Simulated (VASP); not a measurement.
# HfN in VASP: single point with PBE+D3(BJ)

Aim: the single point of HfN with PBE+D3(BJ).

Program: VASP 6.6.1. These are calculated values, not measurements. Logs are shortened: lines on timing, memory, paths and dates and some standing lists are left out, and cuts for length are marked.

## Step 1: The cell of the first run

The cell holds a slab with vacuum, 24 atoms: a = 6.388 Å, b = 6.388 Å, c = 20.517 Å, α = 90.00°, β = 90.00°, γ = 90.00°.

## Step 2: Single point, PBE+D3(BJ)

INCAR reads:

```
  ALGO = Normal
  DIPOL = 0.5 0.5 0.499
  EDIFF = 1E-6
  ENCUT = 520
  GGA = PE
  IDIPOL = 3
  ISIF = 2
  ISMEAR = 0
  IVDW = 12
  LASPH = T
  LCHARG = F
  LDIPOL = T
  LREAL = Auto
  LWAVE = F
  NBANDS = 108
  NELM = 60
  PREC = Accurate
  SIGMA = 0.1
```

KPOINTS reads:

```
k-points
0
Gamma
  3 3 1
```

POSCAR reads:

```
HfN
1.0
    6.3878118647      0.0000000000      0.0000000000
    0.0000000000      6.3878118647      0.0000000000
    0.0000000000      0.0000000000     20.5168650865
Hf N
12 12
Direct
    0.2500000000      0.2500000000      0.3899231177
    0.2500000000      0.7500000000      0.3899231177
    0.7500000000      0.2500000000      0.3899231177
    0.7500000000      0.7500000000      0.3899231177
    0.5000000000      0.5000000000      0.4989994992
    0.5000000000      0.0000000000      0.4989994992
    0.0000000000      0.5000000000      0.4989994992
    0.0000000000      0.0000000000      0.4989994992
    0.7500000000      0.7500000000      0.6031879245
    0.7500000000      0.2500000000      0.6031879245
    0.2500000000      0.7500000000      0.6031879245
    0.2500000000      0.2500000000      0.6031879245
    0.5000000000      0.5000000000      0.3899231177
    0.5000000000      0.0000000000      0.3899231177
    0.0000000000      0.5000000000      0.3899231177
    0.0000000000      0.0000000000      0.3899231177
    0.7500000000      0.7500000000      0.4963452026
    0.7500000000      0.2500000000      0.4963452026
    0.2500000000      0.7500000000      0.4963452026
    0.2500000000      0.2500000000      0.4963452026
    0.0000000000      0.0000000000      0.6135305888
    0.0000000000      0.5000000000      0.6135305888
    0.5000000000      0.0000000000      0.6135305888
    0.5000000000      0.5000000000      0.6135305888
```

Potentials or basis: VASP PAW PBE potentials, release 64 (Hf_pv, N).

Launch:

```
$ cat potpaw_PBE.64/Hf_pv/POTCAR potpaw_PBE.64/N/POTCAR > POTCAR
$ mpirun -np 1 vasp_std > vasp.out
```

OUTCAR:

```text
EDIFF = 1E-6
   ENCUT = 520
   GGA = PE
   ISIF = 2
   ISMEAR = 0
   IVDW = 12
   LASPH = T
   LREAL = Auto
   NELM = 60
   PREC = Accurate
 IVDW          = 12

 ion  position               nearest neighbor table
   1  0.250  0.250  0.390-  20 2.18  14 2.26  15 2.26  16 2.26  13 2.26   6 3.18   7 3.18   8 3.18
                             5 3.18   3 3.19   2 3.19   2 3.19   3 3.19
   2  0.250  0.750  0.390-  19 2.18  14 2.26  15 2.26  16 2.26  13 2.26   6 3.18   7 3.18   8 3.18
                             5 3.18   4 3.19   1 3.19   1 3.19   4 3.19
   3  0.750  0.250  0.390-  18 2.18  14 2.26  15 2.26  16 2.26  13 2.26   6 3.18   7 3.18   8 3.18
                             5 3.18   4 3.19   1 3.19   4 3.19   1 3.19
   4  0.750  0.750  0.390-  17 2.18  14 2.26  15 2.26  16 2.26  13 2.26   6 3.18   7 3.18   8 3.18
                             5 3.18   3 3.19   2 3.19   3 3.19   2 3.19
   5  0.500  0.500  0.499-  13 2.24  17 2.26  18 2.26  19 2.26  20 2.26  24 2.35  11 3.11  12 3.11
                             9 3.11  10 3.11   3 3.18   4 3.18   1 3.18   2 3.18   6 3.19   7 3.19
   6  0.500  0.000  0.499-  14 2.24  17 2.26  18 2.26  19 2.26  20 2.26  23 2.35  11 3.11  12 3.11
                             9 3.11  10 3.11   3 3.18   4 3.18   1 3.18   2 3.18   5 3.19   8 3.19
   7  0.000  0.500  0.499-  15 2.24  17 2.26  18 2.26  19 2.26  20 2.26  22 2.35  11 3.11  12 3.11
                             9 3.11  10 3.11   3 3.18   4 3.18   1 3.18   2 3.18   5 3.19   8 3.19
   8  0.000  0.000  0.499-  16 2.24  17 2.26  18 2.26  19 2.26  20 2.26  21 2.35  11 3.11  12 3.11
                             9 3.11  10 3.11   3 3.18   4 3.18   1 3.18   2 3.18   6 3.19   7 3.19
   9  0.750  0.750  0.603-  17 2.19  21 2.27  22 2.27  23 2.27  24 2.27   6 3.11   7 3.11   8 3.11
[... 26 lines left out ...]
 A1 = (   6.3878118647,   0.0000000000,   0.0000000000)
 A2 = (   0.0000000000,   6.3878118647,   0.0000000000)
 A3 = (   0.0000000000,   0.0000000000,  20.5168650865)

Analysis of symmetry for initial positions (statically):
=====================================================================
 Subroutine PRICEL returns following result:

  LATTYP: Found a simple tetragonal cell.
 ALAT       =     3.1939059324
 C/A-ratio  =     6.4237537113

  Lattice vectors:

 A1 = (   3.1939059324,   0.0000000000,   0.0000000000)
 A2 = (   0.0000000000,   3.1939059324,   0.0000000000)
 A3 = (   0.0000000000,   0.0000000000,  20.5168650865)

   4 primitive cells build up your supercell.

 Routine SETGRP: Setting up the symmetry group for a
 simple tetragonal supercell.

 Subroutine GETGRP returns: Found  8 space group operations
 (whereof  8 operations were pure point group operations)
 out of a pool of 16 trial point group operations.

The static configuration has the point symmetry C_4v.

Analysis of symmetry for dynamics (positions and initial velocities):
=====================================================================
 Subroutine PRICEL returns following result:

  LATTYP: Found a simple tetragonal cell.
 ALAT       =     3.1939059324
 C/A-ratio  =     6.4237537113

  Lattice vectors:

 A1 = (   3.1939059324,   0.0000000000,   0.0000000000)
 A2 = (   0.0000000000,   3.1939059324,   0.0000000000)
 A3 = (   0.0000000000,   0.0000000000,  20.5168650865)

   4 primitive cells build up your supercell.

 Routine SETGRP: Setting up the symmetry group for a
 simple tetragonal supercell.

 Subroutine GETGRP returns: Found  8 space group operations
 (whereof  8 operations were pure point group operations)
 out of a pool of 16 trial point group operations.

The dynamic configuration has the point symmetry C_4v.

 Subroutine INISYM returns: Found  8 space group operations
 (whereof  8 operations are pure point group operations),
 and found     4 'primitive' translations

----------------------------------------------------------------------------------------

                                     Primitive cell

  volume of cell :     209.2933

  direct lattice vectors                    reciprocal lattice vectors
     3.193905932  0.000000000  0.000000000     0.313096259  0.000000000  0.000000000
[... 24 lines left out ...]

 KPOINTS: k-points

Automatic generation of k-mesh.
 Grid dimensions read from file:
 generate k-points for:    3    3    1

 Generating k-lattice:

  Cartesian coordinates                     Fractional coordinates (reciprocal lattice)
     0.052182710  0.000000000  0.000000000     0.333333333  0.000000000  0.000000000
     0.000000000  0.052182710  0.000000000     0.000000000  0.333333333  0.000000000
     0.000000000  0.000000000  0.048740390     0.000000000  0.000000000  1.000000000

  Length of vectors
     0.052182710  0.052182710  0.048740390

  Shift w.r.t. Gamma in fractional coordinates (k-lattice)
     0.000000000  0.000000000  0.000000000

 Subroutine IBZKPT returns following result:
 ===========================================

 Found      3 irreducible k-points:

 Following reciprocal coordinates:
            Coordinates               Weight
  0.000000  0.000000  0.000000      1.000000
  0.333333  0.000000  0.000000      4.000000
  0.333333  0.333333  0.000000      4.000000
   k-points           NKPTS =      3   k-points in BZ     NKDIM =      3   number of bands    NBANDS=    108
   number of dos      NEDOS =    301   number of ions     NIONS =     24
   total plane-waves  NPLWV = 368640
   dimension x,y,z NGX =    48 NGY =   48 NGZ =  160
   dimension x,y,z NGXF=    96 NGYF=   96 NGZF=  320
   ions per type =              12  12
   NGX,Y,Z   is equivalent  to a cutoff of  12.49, 12.49, 12.96 a.u.
   NGXF,Y,Z  is equivalent  to a cutoff of  24.98, 24.98, 25.93 a.u.
 SYSTEM =  unknown system
   PREC   = accura    normal or accurate (medium, high low for compatibility)
   ISTART =      0    job   : 0-new  1-cont  2-samecut
   ICHARG =      2    charge: 1-file 2-atom 10-const
   ISPIN  =      1    spin polarized calculation?
   LNONCOLLINEAR =      F non collinear calculations
   LSORBIT =      F    spin-orbit coupling
   LASPH  =      T    aspherical Exc in radial PAW
   ENCUT  =  520.0 eV  38.22 Ry    6.18 a.u.  11.88 11.88 38.15*2*pi/ulx,y,z
   NELM   =     60;   NELMIN=  2; NELMDL= -5     # of ELM steps
   EDIFF  = 0.1E-05   stopping-criterion for ELM
   LREAL  =      T    real-space projection
   EDIFFG = 0.1E-04   stopping-criterion for IOM
   NSW    =      0    number of steps for IOM
   IBRION =     -1    ionic relax: 0-MD 1-quasi-New 2-CG
   NFREE  =      0    steps in history (QN), initial steepest desc. (CG)
   ISIF   =      2    stress and relaxation
   ISYM   =      2    0-nonsym 1-usesym 2-fastsym
   POTIM  = 0.5000    time-step for ionic-motion
   TEBEG  =    0.0;   TEEND  =   0.0 temperature during run
   PSTRESS=    0.0 pullay stress
   NELECT =     180.0000    total number of electrons
   NUPDOWN=      -1.0000    fix difference up-down
   EMIN   =  10.00;   EMAX   =-10.00  energy-range for DOS
   EFERMI =   0.00;   METHOD = LEGACY
   ISMEAR =     0;   SIGMA  =   0.10  broadening in eV -4-tet -1-fermi 0-gaus
   EFERMI_NEDOS =   21; number of points for ismear=-14 and -15
   IALGO  =     38    algorithm
   IMIX   =      4    mixing-type and parameters
     AMIX     =   0.40;   BMIX     =  1.00
     AMIX_MAG =   1.60;   BMIX_MAG =  1.00
  volume/ion in A,a.u.               =      34.88       235.40
  Fermi-wavevector in a.u.,A,eV,Ry     =   0.980755  1.853358 13.087180  0.961881
  Thomas-Fermi vector in A             =   2.111710
   LORBIT       =      0    0 simple, 1 ext, 2 COOP (PROOUT), +10 PAW based schemes
   GGA     = PE    functional components
   LHFCALC =     F    Hartree Fock is set to
   AEXX    =    0.0000 exact exchange contribution
   IVDW    =    12    specifies the selected vdW correction
   LEPSILON=     F    determine dielectric tensor
   LRPA    =     F    only Hartree local field effects (RPA)
 non-spin polarized calculation
 Gauss-broadening in eV      SIGMA  =   0.10
  energy-cutoff  :      520.00
  volume of cell :      837.17
 maximum number of plane-waves:     22593
 NGX is ok and might be reduce to    48

 dipolmoment           0.000000      0.000000      0.008912 electrons x Angstroem

 number of electron     179.9999966 magnetization

 dipolmoment           0.000000      0.000000     -0.122403 electrons x Angstroem

 Free energy of the ion-electron system (eV)
  ---------------------------------------------------
  ext. energy  EPLUGINS =         0.00000000
  ---------------------------------------------------
  free energy    TOTEN  =      -253.44555356 eV

  energy without entropy =     -253.43444754  energy(sigma->0) =     -253.44000055

 E-fermi :   1.0109     XC(G=0):  -5.2648

 val. band max:        0.8858660585   @ k =   0.3333   0.0000   0.0000
 cond. band min:       1.1477134853   @ k =   0.3333   0.0000   0.0000
 fundamental gap:      0.2618474268
 Fermi energy:         1.0108956390

 k-point     1 :       0.0000    0.0000    0.0000
  band No.  band energies     occupation
      1     -31.2791      2.00000
      2     -31.2791      2.00000
      3     -31.2127      2.00000
      4     -31.2127      2.00000
      5     -31.1983      2.00000
      6     -31.0891      2.00000
[... 304 lines left out ...]
    101       2.4951      0.00000
    102       2.4951      0.00000
 [bands above 102 left out]

------------------------ aborting loop because EDIFF is reached ----------------------------------------

 vacuum level on the upper side and lower side of the slab       (xc-potential included)        -0.532        -0.031

 Edisp (eV)   -6.05045

 E8    (eV) :    -2.9314

  FORCE on cell =-STRESS in cart. coord.  units (eV):
  Direction    XX          YY          ZZ          XY          YZ          ZX
  --------------------------------------------------------------------------------------
  -------------------------------------------------------------------------------------
  Total     -24.12966   -24.12966    -2.88694     0.00000     0.00000     0.00000
  in kB     -46.17921   -46.17921    -5.52502     0.00000     0.00000     0.00000
  external pressure =      -32.63 kB  Pullay stress =        0.00 kB

 VOLUME and BASIS-vectors are now :
 -----------------------------------------------------------------------------
  energy-cutoff  :      520.00
  volume of cell :      837.17
      direct lattice vectors                 reciprocal lattice vectors
     6.387811865  0.000000000  0.000000000     0.156548130  0.000000000  0.000000000
     0.000000000  6.387811865  0.000000000     0.000000000  0.156548130  0.000000000
     0.000000000  0.000000000 20.516865087     0.000000000  0.000000000  0.048740390

 POSITION                                       TOTAL-FORCE (eV/Angst)
 -----------------------------------------------------------------------------------
      1.59695      1.59695      8.00000        -0.000000     -0.000000      1.279666
      1.59695      4.79086      8.00000        -0.000000     -0.000000      1.279666
      4.79086      1.59695      8.00000        -0.000000     -0.000000      1.279666
      4.79086      4.79086      8.00000        -0.000000     -0.000000      1.279666
      3.19391      3.19391     10.23791        -0.000000      0.000000     -0.006280
      3.19391      0.00000     10.23791        -0.000000      0.000000     -0.006280
[... 16 lines left out ...]
      3.19391      0.00000     12.58772        -0.000000      0.000000     -0.076504
      3.19391      3.19391     12.58772        -0.000000      0.000000     -0.076504
 -----------------------------------------------------------------------------------
    total drift:                                0.000000     -0.000000     -0.018277

  FREE ENERGIE OF THE ION-ELECTRON SYSTEM (eV)
  ---------------------------------------------------
  free  energy   TOTEN  =      -259.4960007668 eV

  energy  without entropy=     -259.4848947452  energy(sigma->0) =     -259.49044776

 vacuum level on the upper side and lower side of the slab         3.278         3.798
```

It took 24 min on 1 thread of Intel Xeon Platinum 8259CL at 2.50GHz (Skylake/Cascade Lake), shared host; peak memory 0.8 GiB.

Results:

- Free energy: -259.4960 eV
- Largest force: 1.280 eV/Å
- Band gap on the k mesh: 0.26 eV
- Dispersion energy per atom: -0.252 eV

Forces on the atoms (eV/Å):
```
Hf   0.000  0.000  1.280
Hf   0.000  0.000  1.280
Hf   0.000  0.000  1.280
Hf   0.000  0.000  1.280
Hf   0.000  0.000 -0.006
Hf   0.000  0.000 -0.006
Hf   0.000  0.000 -0.006
Hf   0.000  0.000 -0.006
Hf   0.000  0.000 -0.058
Hf   0.000  0.000 -0.058
Hf   0.000  0.000 -0.058
Hf   0.000  0.000 -0.058
N    0.000  0.000 -1.124
N    0.000  0.000 -1.124
N    0.000  0.000 -1.124
N    0.000  0.000 -1.124
N    0.000  0.000 -0.015
N    0.000  0.000 -0.015
N    0.000  0.000 -0.015
N    0.000  0.000 -0.015
N    0.000  0.000 -0.077
N    0.000  0.000 -0.077
N    0.000  0.000 -0.077
N    0.000  0.000 -0.077
```

Levels at points of the mesh, in eV from the valence-band top:
```
           k point  band 86  band 87  band 88  band 89  band 90  band 91  band 92  band 93  band 94  band 95
(0.00, 0.00, 0.00)    -2.41    -2.41    -2.12    -0.70    -0.28     0.54     0.54     0.61     0.61     0.99
```

Caveat: spin-orbit coupling is left out, which moves the levels of the heavy elements.
